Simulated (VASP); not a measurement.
Si: single point with LDA

Si:

```xyz
8
Lattice="-3.3822 3.3822 3.2837 3.3822 -3.3822 3.2837 3.3822 3.3822 -3.2837" Properties=species:S:1:pos:R:3 pbc="T T T"
Si    0.6916    0.6916    0.6715
Si   -0.6916    2.6906    0.6715
Si    0.6916   -0.6916    2.6122
Si    2.6906    0.6916   -0.6715
Si    2.6906    2.6906    2.6122
Si    0.6916    4.0738   -0.6715
Si   -0.6916    0.6916    3.9552
Si    4.0738   -0.6916    0.6715
```

This cell differs from its parent crystal: strain +0.030 along x and y, +0.000 along z.

```yaml
Program: VASP 6.6.1
Task: single point
Functional: LDA
Potentials_or_basis: VASP PAW LDA potentials, release 64 (Si)
Cutoff: 520 eV
k_mesh: 8 × 8 × 8
Occupations: gaussian, width 0.15 eV
Spin: no spin polarisation
```

| Item | Value |
| --- | --- |
| Pressure | -5.4 GPa |
| Largest force | 0.271 eV/Å |
| Band gap on the k mesh | zero (bands 16 and 17 overlap by 0.16 eV) |

Forces on the atoms (eV/Å):
```
Si  -0.172 -0.017 -0.209
Si   0.172  0.017 -0.209
Si  -0.172  0.017  0.209
Si   0.172 -0.017  0.209
Si   0.172  0.017  0.209
Si  -0.172 -0.017  0.209
Si   0.172 -0.017 -0.209
Si  -0.172  0.017 -0.209
```

Stress tensor (GPa, compression positive):
```
-6.74  0.00  0.00
 0.00 -6.70  0.00
 0.00  0.00 -2.73
```

Levels at points of the mesh, in eV from the Fermi level:
```csv
k point,band 12,band 13,band 14,band 15,band 16,band 17,band 18,band 19,band 20,band 21
"(0.00, 0.00, 0.00)",-3.93,-3.91,-1.52,-1.42,-0.68,1.46,1.50,2.09,3.52,3.58
"(0.50, 0.00, 0.00)",-2.54,-2.05,-2.05,-1.37,-1.37,0.51,0.51,1.90,1.90,2.05
"(0.50, 0.00, 0.50)",-2.62,-1.99,-1.99,-1.22,-1.22,0.28,0.28,1.95,1.95,2.13
"(0.50, 0.50, 0.00)",-2.55,-2.07,-2.07,-1.19,-1.19,0.36,0.36,1.91,1.91,2.29
"(0.50, 0.50, 0.50)",-2.53,-2.51,-0.67,0.08,0.20,0.34,2.55,2.55,2.77,2.81
```

It took 5.5 min on 1 thread of Intel(R) Xeon(R) Platinum 8488C (Sapphire Rapids), with other jobs on the host, peak memory 0.4 GiB.

Caveat: the cell differs from its parent crystal (strain +0.030 along x and y, +0.000 along z); the cell stands under tension; semilocal functionals underestimate gaps, and a narrow one can read as zero.
